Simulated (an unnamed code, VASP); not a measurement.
# One calculation of C, two programs

```xyz
8
Lattice="2.4896 0.0000 0.0000 -1.2448 2.1561 0.0000 0.0000 0.0000 8.2143" Properties=species:S:1:pos:R:3 pbc="T T T"
C    -0.0285    0.0000    0.7634
C     0.0285    0.0000    4.8705
C     0.0285    0.0000    3.3437
C    -0.0285    0.0000    7.4509
C    -0.0236    1.4374    1.2777
C     1.2684    0.7187    5.3848
C     0.0236    1.4374    2.8295
C     1.2212    0.7187    6.9366
```

Change from the starting cell: mode 4 frozen in at -0.029 Å and mode 5 at +0.000 Å (largest displacements).

Alike in both runs: task single point; functional LDA; k mesh 12 × 12 × 4; occupations gaussian, width 0.05 eV; no spin polarisation.

|  | VASP | unnamed code |
| --- | --- | --- |
| version | VASP 6.6.1 | unnamed code |
| potentials or method | VASP PAW LDA potentials, release 64 (C_h) | scalar-relativistic, plane waves, PAW |
| plane-wave cutoff (eV) | 1300 | 520 |
| valence electrons in the cell | 32 | 32 |

|  | VASP | unnamed code | unnamed code less VASP |
| --- | --- | --- | --- |
| gap on the k mesh at the Fermi level (eV) | 4.59 | 4.60 | +0.010 |
| least direct gap on the mesh (eV) | 5.33 | 5.33 | +0.001 |
| pressure (GPa) | 1.0 | 0.0 | -1.02 |
| traceless stress, the component that is largest in VASP (GPa) | 0.06 | 0.06 | +0.002 |
| rms of the force components (eV/Å) | 0.103 | 0.104 | +0.0002 |

The unnamed code warns that its potentials were made for another functional, while VASP's fit it. LDA's correlation is that of Perdew and Zunger in VASP and of Perdew and Wang (1992) in the unnamed code. Atom by atom the forces differ by 0.001 eV/Å (rms over components).

Time and hardware:

- unnamed code: 18 s of wall time on 2 threads of an Arm Neoverse N1, started by `dft run input.yaml --threads 2 --pin off --max-ram 4096MiB --backend cpu --events-out ev --progress --plain --runs-dir out`.

Each time is that of a single run on a host shared with other jobs, which can slow it. A time includes anything else that the run computed. The unnamed code was a development build. These times show the scale of the cost.
